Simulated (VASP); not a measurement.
# Zr2Nb3Cu3 in VASP: further runs

The runs below take Zr2Nb3Cu3 through single point, with PBE.

Program: VASP 6.6.1. These are calculated values, not measurements. Logs are shortened: lines on timing, memory, paths and dates and some standing lists are left out, and cuts for length are marked.

## (1) The cell of the first run

The cell holds a disordered packing, 16 atoms: a = 6.819 Å, b = 6.652 Å, c = 6.490 Å, α = 93.75°, β = 90.95°, γ = 89.10°.

## (2) Single point, PBE

Contents of INCAR:

```
PREC     = Accurate       # precision mode
ENCUT    = 400            # plane-wave cutoff, eV
EDIFF    = 1E-6           # SCF threshold, eV
ISMEAR   = -1             # smearing method
SIGMA    = 0.05           # smearing width, eV
LREAL    = Auto         
LASPH    = True           # aspherical terms in the spheres
NELM     = 120            # most SCF steps
ALGO     = Normal         # electronic algorithm
ISIF     = 2              # what is computed and relaxed
LWAVE    = False          # write WAVECAR
LCHARG   = True           # write CHGCAR
GGA      = PE             # functional
LELF     = True           # ELF
LVHAR    = True         
ISYM     = -1           
NBANDS   = 110            # bands
GGA_COMPAT= False
```

Contents of KPOINTS:

```
explicit points
1
Reciprocal
  0.25000000   0.25000000   0.25000000 1
```

Contents of POSCAR:

```
Zr2Nb3Cu3
1.0
    6.8185840000      0.0521060000     -0.0543080000
    0.0521060000      6.6479630000     -0.2149050000
   -0.0543080000     -0.2149050000      6.4861440000
Nb Cu Zr
6 6 4
Direct
    0.8171321294      0.8255980236      0.2737842322
    0.0560141060      0.5336957273      0.4724651340
    0.7945376479      0.8280954492      0.7222404564
    0.0418023006      0.0378847633      0.0109288083
    0.2614107690      0.8050487764      0.7207070493
    0.7968112176      0.3191815828      0.2260347506
    0.2799276635      0.3441547926      0.7765488859
    0.1008761487      0.0610879946      0.4624833333
    0.6214875416      0.5964879578      0.9606063310
    0.2911441805      0.3253418591      0.1810288286
    1.0200727276      0.5551794825      0.9666855926
    0.5163981191      0.0806587337      0.9881004051
    0.5021438343      0.1028892375      0.4893397123
    0.8378252987      0.2741596312      0.7225369791
    0.3104107232      0.7470915196      0.1749565672
    0.5665107060      0.5702122762      0.4927140891
```

Potentials or basis: VASP PAW PBE potentials, release 64 (Nb_sv, Cu, Zr_sv).

The run is started by

```bash
$ cat potpaw_PBE.64/Nb_sv/POTCAR potpaw_PBE.64/Cu/POTCAR potpaw_PBE.64/Zr_sv/POTCAR > POTCAR
$ mpirun -np 1 vasp_std > vasp.out
```

OUTCAR:

```text
PREC = Accurate
   ENCUT = 400
   EDIFF = 1E-6
   ISMEAR = -1
   LREAL = Auto
   LASPH = True
   NELM = 120
   ISIF = 2
   GGA = PE
   ISYM = -1

 ion  position               nearest neighbor table
   1  0.817  0.826  0.274-   8 2.73   4 2.78   9 2.79   2 2.87  16 2.88   3 2.92  13 3.10  15 3.46

   2  0.056  0.534  0.472-   6 2.72   5 2.73  10 2.79   7 2.83   1 2.87  14 2.89   3 3.04  15 3.05
                            16 3.35
   3  0.795  0.828  0.722-   9 2.57  16 2.69   4 2.82  11 2.90   1 2.92  14 2.99   2 3.04  13 3.12

   4  0.042  0.038  0.011-  10 2.74   1 2.78   5 2.80   6 2.81   3 2.82  14 2.85  15 2.88
   5  0.261  0.805  0.721-   8 2.68   2 2.73   4 2.80  16 2.94  15 3.01  13 3.07
   6  0.797  0.319  0.226-   2 2.72   4 2.81  16 2.81   9 2.84  11 2.85  12 2.87  13 3.09  14 3.26
                            14 3.28
   7  0.280  0.344  0.777-  11 2.53  10 2.64  12 2.78  13 2.82   2 2.83  14 3.07  16 3.17
   8  0.101  0.061  0.462-   5 2.68   1 2.73  13 2.76  14 2.79  15 3.06
   9  0.621  0.596  0.961-   3 2.57  15 2.70  11 2.73   1 2.79   6 2.84  14 2.95  16 3.05
  10  0.291  0.325  0.181-  12 2.51   7 2.64   4 2.74   2 2.79  11 2.79  15 2.81  13 2.91  16 3.13

  11  0.020  0.555  0.967-   7 2.53  15 2.67  14 2.68   9 2.73  10 2.79   6 2.85   3 2.90
  12  0.516  0.081  0.988-  10 2.51   7 2.78   6 2.87  15 2.98  14 3.15  13 3.25  13 3.25
  13  0.502  0.103  0.489-   8 2.76   7 2.82  10 2.91  14 2.93   5 3.07   6 3.09   1 3.10   3 3.12
                            16 3.14  12 3.25  12 3.25  15 3.29  16 3.56
  14  0.838  0.274  0.723-  11 2.68   8 2.79   4 2.85   2 2.89  13 2.93   9 2.95   3 2.99   7 3.07
                            16 3.12  12 3.15   6 3.26   6 3.28
  15  0.310  0.747  0.175-  11 2.67   9 2.70  10 2.81   4 2.88  16 2.97  12 2.98   5 3.01   2 3.05
                             8 3.06  13 3.29   1 3.46
  16  0.567  0.570  0.493-   3 2.69   6 2.81   1 2.88   5 2.94  15 2.97   9 3.05  14 3.12  10 3.13
                            13 3.14   7 3.17   2 3.35  13 3.56

IMPORTANT INFORMATION: All symmetrisations will be switched off!
NOSYMM: (Re-)initialisation of all symmetry stuff for point group C_1.

----------------------------------------------------------------------------------------

                                     Primitive cell

  volume of cell :     293.6640

  direct lattice vectors                    reciprocal lattice vectors
     6.818584000  0.052106000 -0.054308000     0.146675995 -0.001111120  0.001191292
     0.052106000  6.647963000 -0.214905000    -0.001111120  0.150591719  0.004980243
    -0.054308000 -0.214905000  6.486144000     0.001191292  0.004980243  0.154349792

  length of vectors
     6.818999352  6.651639741  6.489930470     0.146685041  0.150678144  0.154434712

  position of ions in fractional coordinates (direct lattice)
     0.817132129  0.825598024  0.273784232
     0.056014106  0.533695727  0.472465134
     0.794537648  0.828095449  0.722240456
     0.041802301  0.037884763  0.010928808
     0.261410769  0.805048776  0.720707049
     0.796811218  0.319181583  0.226034751
[... 8 lines left out ...]
     0.310410723  0.747091520  0.174956567
     0.566510706  0.570212276  0.492714089

  ion indices of the primitive-cell ions
   primitive index   ion index
                 1           1
                 2           2
                 3           3
                 4           4
                 5           5
                 6           6
[... 8 lines left out ...]
                15          15
                16          16

----------------------------------------------------------------------------------------

 KPOINTS: explicit points

Read explicit list of k-points.

 Found      1 k-points:

 Following reciprocal coordinates:
            Coordinates               Weight
  0.250000  0.250000  0.250000      1.000000
   k-points           NKPTS =      1   k-points in BZ     NKDIM =      1   number of bands    NBANDS=    110
   number of dos      NEDOS =    301   number of ions     NIONS =     16
   total plane-waves  NPLWV =  96768
   dimension x,y,z NGX =    48 NGY =   48 NGZ =   42
   dimension x,y,z NGXF=    96 NGYF=   96 NGZF=   84
   ions per type =               6   6   4
   NGX,Y,Z   is equivalent  to a cutoff of  11.70, 12.00, 10.76 a.u.
   NGXF,Y,Z  is equivalent  to a cutoff of  23.40, 23.99, 21.52 a.u.
 SYSTEM =  unknown system
   PREC   = accura    normal or accurate (medium, high low for compatibility)
   ISTART =      0    job   : 0-new  1-cont  2-samecut
   ICHARG =      2    charge: 1-file 2-atom 10-const
   ISPIN  =      1    spin polarized calculation?
   LNONCOLLINEAR =      F non collinear calculations
   LSORBIT =      F    spin-orbit coupling
   LASPH  =      T    aspherical Exc in radial PAW
   ENCUT  =  400.0 eV  29.40 Ry    5.42 a.u.  11.12 10.85 10.58*2*pi/ulx,y,z
   NELM   =    120;   NELMIN=  2; NELMDL= -5     # of ELM steps
   EDIFF  = 0.1E-05   stopping-criterion for ELM
   LREAL  =      T    real-space projection
   EDIFFG = 0.1E-04   stopping-criterion for IOM
   NSW    =      0    number of steps for IOM
   IBRION =     -1    ionic relax: 0-MD 1-quasi-New 2-CG
   NFREE  =      0    steps in history (QN), initial steepest desc. (CG)
   ISIF   =      2    stress and relaxation
   ISYM   =     -1    0-nonsym 1-usesym 2-fastsym
   POTIM  = 0.5000    time-step for ionic-motion
   TEBEG  =    0.0;   TEEND  =   0.0 temperature during run
   PSTRESS=    0.0 pullay stress
   NELECT =     192.0000    total number of electrons
   NUPDOWN=      -1.0000    fix difference up-down
   EMIN   =  10.00;   EMAX   =-10.00  energy-range for DOS
   EFERMI =   0.00;   METHOD = LEGACY
   ISMEAR =    -1;   SIGMA  =   0.05  broadening in eV -4-tet -1-fermi 0-gaus
   EFERMI_NEDOS =   21; number of points for ismear=-14 and -15
   IALGO  =     38    algorithm
   IMIX   =      4    mixing-type and parameters
     AMIX     =   0.40;   BMIX     =  1.00
     AMIX_MAG =   1.60;   BMIX_MAG =  1.00
  volume/ion in A,a.u.               =      18.35       123.86
  Fermi-wavevector in a.u.,A,eV,Ry     =   1.420883  2.685080 27.468919  2.018909
  Thomas-Fermi vector in A             =   2.541751
   LORBIT       =      0    0 simple, 1 ext, 2 COOP (PROOUT), +10 PAW based schemes
   GGA     = PE    functional components
   LHFCALC =     F    Hartree Fock is set to
   AEXX    =    0.0000 exact exchange contribution
   IVDW    =     0    specifies the selected vdW correction
   LEPSILON=     F    determine dielectric tensor
   LRPA    =     F    only Hartree local field effects (RPA)
 non-spin polarized calculation
  energy-cutoff  :      400.00
  volume of cell :      293.66
 maximum number of plane-waves:      5343
 NGX is ok and might be reduce to    48

 number of electron     192.0000029 magnetization

 Free energy of the ion-electron system (eV)
  ---------------------------------------------------
  ext. energy  EPLUGINS =         0.00000000
  ---------------------------------------------------
  free energy    TOTEN  =      -114.69092276 eV

  energy without entropy =     -114.53804230  energy(sigma->0) =     -114.61448253

 E-fermi :   8.6347     XC(G=0): -11.6619

 val. band max:        8.5962505316   @ k =   0.2500   0.2500   0.2500
 cond. band min:       8.6915018391   @ k =   0.2500   0.2500   0.2500
 fundamental gap:      0.0952513074
 Fermi energy:         8.6347253685

 k-point     1 :       0.2500    0.2500    0.2500
  band No.  band energies     occupation
      1     -46.1588      2.00000
      2     -46.1468      2.00000
      3     -46.1250      2.00000
      4     -46.0728      2.00000
      5     -45.8660      2.00000
      6     -45.7285      2.00000
[... 100 lines left out ...]
    107      10.1683      0.00000
    108      10.3904      0.00000
 [bands above 108 left out]

------------------------ aborting loop because EDIFF is reached ----------------------------------------

  FORCE on cell =-STRESS in cart. coord.  units (eV):
  Direction    XX          YY          ZZ          XY          YZ          ZX
  --------------------------------------------------------------------------------------
  -------------------------------------------------------------------------------------
  Total      -11.8046404    -11.2829406    -12.8127481      2.8003972     -0.5044997     -0.9751410
  in kB      -64.4039667    -61.5576676    -69.9040184     15.2784569     -2.7524583     -5.3201914
  external PRESSURE =     -65.2885509 kB  Pullay stress =       0.0000000 kB

 VOLUME and BASIS-vectors are now :
 -----------------------------------------------------------------------------
  energy-cutoff  :      400.00
  volume of cell :      293.66
      direct lattice vectors                 reciprocal lattice vectors
     6.818584000  0.052106000 -0.054308000     0.146675995 -0.001111120  0.001191292
     0.052106000  6.647963000 -0.214905000    -0.001111120  0.150591719  0.004980243
    -0.054308000 -0.214905000  6.486144000     0.001191292  0.004980243  0.154349792

 POSITION                                       TOTAL-FORCE (eV/Angst)
 -----------------------------------------------------------------------------------
      5.59983      5.47229      1.55400         0.409519      0.570766     -0.318087
      0.38409      3.44937      2.94674         0.300293      0.028102      0.114152
      5.42155      5.39134      4.46344         0.360097      0.331771     -0.082828
      0.28641      0.25169      0.06047         0.172612     -0.437936      0.361384
      1.78526      5.21067      4.48740        -0.057657      0.155263     -0.232003
      5.43748      2.11485      1.35423         0.538372     -0.030110     -0.157791
[... 8 lines left out ...]
      2.14599      4.94521      0.95738         0.199037      0.563251      0.547274
      3.86575      3.71438      3.04251        -0.473982     -0.547074     -0.086457
 -----------------------------------------------------------------------------------
    total drift:                                0.005048     -0.001685     -0.000777

  FREE ENERGIE OF THE ION-ELECTRON SYSTEM (eV)
  ---------------------------------------------------
  free  energy   TOTEN  =      -114.6909227623 eV

  energy  without entropy=     -114.5380422973  energy(sigma->0) =     -114.61448253
```

It used 92 s of CPU time on 1 thread of Intel Xeon 8259CL, on a shared host.

What came out:

```
Free energy   : -114.6909 eV
Pressure      : -6.5 GPa
Largest force : 0.934 eV/Å
```

Forces in eV/Å, atoms in the order of the input:
```
Nb   0.410  0.571 -0.318
Nb   0.300  0.028  0.114
Nb   0.360  0.332 -0.083
Nb   0.173 -0.438  0.361
Nb  -0.058  0.155 -0.232
Nb   0.538 -0.030 -0.158
Cu   0.035 -0.189 -0.164
Cu  -0.249  0.382 -0.043
Cu  -0.161 -0.659  0.157
Cu   0.367  0.239  0.341
Cu  -0.621  0.541  0.346
Cu   0.263 -0.493 -0.193
Zr  -0.824 -0.289 -0.331
Zr  -0.258 -0.165 -0.258
Zr   0.199  0.563  0.547
Zr  -0.474 -0.547 -0.086
```

Stress tensor (GPa, compression positive):
```
-6.44  1.53 -0.53
 1.53 -6.16 -0.28
-0.53 -0.28 -6.99
```

Levels at points of the mesh, in eV from the Fermi level:
```
           k point  band 92  band 93  band 94  band 95  band 96  band 97  band 98  band 99  band 100  band 101
(0.25, 0.25, 0.25)    -0.65    -0.59    -0.31    -0.26    -0.04     0.06     0.12     0.29      0.39      0.65
```

Caveat: the atoms stand as in a frame of molecular dynamics.

## (3) Single point, PBE

Contents of INCAR:

```
  ALGO = Normal
  EDIFF = 1E-6
  ENCUT = 400
  GGA = PE
  GGA_COMPAT = F
  ISIF = 2
  ISMEAR = -1
  ISYM = -1
  LASPH = T
  LCHARG = F
  LREAL = Auto
  LWAVE = F
  NBANDS = 110
  NELM = 120
  PREC = Accurate
  SIGMA = 0.05
```

KPOINTS is that of step 2.

Contents of POSCAR:

```
Zr2Nb3Cu3
1.0
    6.8185840000      0.0521060000     -0.0543080000
    0.0521060000      6.6479630000     -0.2149050000
   -0.0543080000     -0.2149050000      6.4861440000
Nb Cu Zr
6 6 4
Direct
    0.8226598082      0.8321073620      0.3006885203
    0.0583687330      0.5142762791      0.4890069405
    0.8075710807      0.8111511449      0.7229338428
    0.0637597641      0.0341700597      0.0032365889
    0.2590698220      0.8016058534      0.6988071294
    0.8335974517      0.3140161826      0.2351103611
    0.2693854700      0.3223908927      0.7681548854
    0.0839070161      0.0763527829      0.4599778261
    0.6441535892      0.5882196162      0.9810916979
    0.2931822854      0.3066831034      0.1825526655
    1.0156369920      0.5664598541      0.9800048023
    0.5576315863      0.0261884250      1.0081274606
    0.4895058675      0.0695931441      0.4415757651
    0.8262935520      0.2681428432      0.7291898835
    0.3075232005      0.7357680943      0.1826196292
    0.5606313606      0.5309262697      0.4926616612
```

Potentials or basis: VASP PAW PBE potentials, release 64 (Nb_sv, Cu, Zr_sv).

The run is started by

```bash
$ cat potpaw_PBE.64/Nb_sv/POTCAR potpaw_PBE.64/Cu/POTCAR potpaw_PBE.64/Zr_sv/POTCAR > POTCAR
$ mpirun -np 1 vasp_std > vasp.out
```

It used 91 s of CPU time on 1 thread of Intel Xeon 8259CL, with other jobs on the host.

The run converged. Its results:

```
Free energy   : -114.7344 eV
Pressure      : -5.3 GPa
Largest force : 1.368 eV/Å
```

Forces in eV/Å, atoms in the order of the input:
```
Nb   0.470 -0.254 -0.955
Nb   0.944  0.603 -0.174
Nb   0.095  0.499 -0.070
Nb  -0.389 -0.854  0.492
Nb  -0.176 -0.017 -0.019
Nb  -0.692 -0.397 -0.385
Cu   0.316 -0.396  0.093
Cu   0.342  0.129  0.257
Cu  -0.548 -0.224  0.189
Cu   0.322  0.702  0.066
Cu  -0.152 -0.059 -0.085
Cu   0.019  0.025 -0.240
Zr  -0.158  1.018  0.900
Zr  -0.322 -0.777 -0.173
Zr   0.173 -0.307 -0.005
Zr  -0.245  0.307  0.108
```

Stress tensor (GPa, compression positive):
```
-5.96  0.77  0.93
 0.77 -3.89 -1.01
 0.93 -1.01 -6.17
```

Levels at points of the mesh, in eV from the Fermi level:
| k point | band 94 | band 95 | band 96 | band 97 | band 98 | band 99 |
| --- | --- | --- | --- | --- | --- | --- |
| (0.25, 0.25, 0.25) | -0.26 | -0.16 | -0.09 | 0.09 | 0.19 | 0.29 |

Caveat: the atoms stand as in a frame of molecular dynamics.

[end of part 1 of 2]
